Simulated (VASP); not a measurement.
## AlGa3N4: single point with r2SCAN

AlGa3N4:

```
Al Ga N
1.0
     4.43671    0.00000    0.00000
     0.00000    4.43671    0.00000
     0.00000    0.00000    4.43671
Al Ga N
1 3 4
Direct
  0.00000 0.00000 0.00000
  0.50000 0.50000 0.00000
  0.50000 0.00000 0.50000
  0.00000 0.50000 0.50000
  0.75536 0.75536 0.24464
  0.75536 0.24464 0.75536
  0.24464 0.75536 0.75536
  0.24464 0.24464 0.24464
```

* Program: VASP 6.6.1
* Task: single point
* Functional: r2SCAN
* Potentials or basis: VASP PAW PBE potentials, release 64 (Al, Ga_d, N_h)
* Cutoff: 1460 eV
* k mesh: 6 × 6 × 6
* Occupations: gaussian, width 0.02 eV
* Spin: no spin polarisation
* Dipole correction: no
* Further INCAR settings: ALGO = Normal; EDIFF = 1e-06; NBANDS = 41

```
Pressure               : 4.7 GPa
Largest force          : 0.087 eV/Å
Band gap on the k mesh : 2.96 eV
```

Forces on the atoms (eV/Å):
```
Al   0.000  0.000  0.000
Ga   0.000  0.000  0.000
Ga   0.000  0.000  0.000
Ga   0.000  0.000  0.000
N    0.050  0.050 -0.050
N    0.050 -0.050  0.050
N   -0.050  0.050  0.050
N   -0.050 -0.050 -0.050
```

Levels at points of the mesh, in eV from the valence-band top:
```csv
k point,band 28,band 29,band 30,band 31,band 32,band 33,band 34,band 35
"(0.00, 0.00, 0.00)",-2.57,0.00,0.00,0.00,2.96,3.94,3.94,3.94
"(0.50, 0.00, 0.00)",-1.56,-1.56,-1.23,-1.23,5.54,5.64,6.84,6.84
"(0.50, 0.50, 0.00)",-1.02,-1.00,-1.00,-0.62,7.47,7.69,7.69,8.03
"(0.50, 0.50, 0.50)",-0.77,-0.69,-0.69,-0.69,5.73,5.73,5.73,7.08
```

Wall time 16 min on 1 thread of Intel(R) Xeon(R) Platinum 8488C (Sapphire Rapids), with other jobs on the host, peak memory 0.64 GiB.

Caveat: the cell stands under pressure; the PAW data sets were made with another functional, which shifts forces and pressure a little.
